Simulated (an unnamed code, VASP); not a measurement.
# NiPt: VASP beside the unnamed code

```
Ni Pt
1.0
     2.91919    0.00000    0.00000
     0.00000    2.91919    0.00000
     0.00000    0.00000    3.85463
Ni Pt
1 1
Direct
  0.50000 0.50000 0.50000
  0.00000 0.00000 0.00000
```

Change from the starting cell: volume scaled by 1.25, PAW files.

Alike in both runs: task single point; functional LDA; k mesh 11 × 11 × 8; occupations fermi-dirac, width 0.1 eV; collinear spin.

```csv
,VASP,unnamed code
version,VASP 6.6.1,unnamed code
potentials or method,"VASP PAW LDA potentials, release 64 (Ni, Pt)","PAW with the unnamed code's default frozen-core files, scalar-relativistic"
plane-wave cutoff (eV),520,420
valence electrons in the cell,20,36
```

VASP gave:

| Quantity | Value |
| --- | --- |
| pressure (GPa) | -36.3 |
| traceless stress, the component that is largest in VASP (GPa) | 1.76 |
| net moment per atom (μB) | 0.54 |
| size of the moment on the site where the two differ most (μB) | 0.80 |

Problem. What did the unnamed code give for the same quantities?

Solution. Pressure (GPa): -36.7; traceless stress, the component that is largest in VASP (GPa): 1.75; net moment per atom (μB): 0.58; size of the moment on the site where the two differ most (μB): 0.87.

LDA's correlation is that of Perdew and Zunger in VASP and of Perdew and Wang (1992) in the unnamed code. Site moments also hang on the region over which each program counts them. Both programs put the cell under strong tension, so it lies far from rest at this level. VASP's potentials hold 20 valence electrons a cell and the unnamed code's 36, so a difference there can come from the potentials and not from the codes.

Neither program's run includes spin-orbit coupling. Noted on VASP's run: the cell as given lies far from equilibrium.

Cost of the runs:

|  | VASP | unnamed code |
| --- | --- | --- |
| wall time | not given | 17 s |
| run on | 1 core | 1 thread |
| processor | Intel Xeon Platinum 8259CL (Skylake/Cascade Lake) | Intel Xeon Platinum 8259CL (Skylake/Cascade Lake) |
| launch command | `mpirun -np 1 vasp_std > vasp.out` | `dft run input.yaml --threads 1 --pin off --max-ram 3072MiB --backend cpu --events-out ev --progress --plain --runs-dir out` |

Each time is that of a single run on a shared host, so it is rough. A run may also have computed things that aren't shown. The unnamed code was a development build.
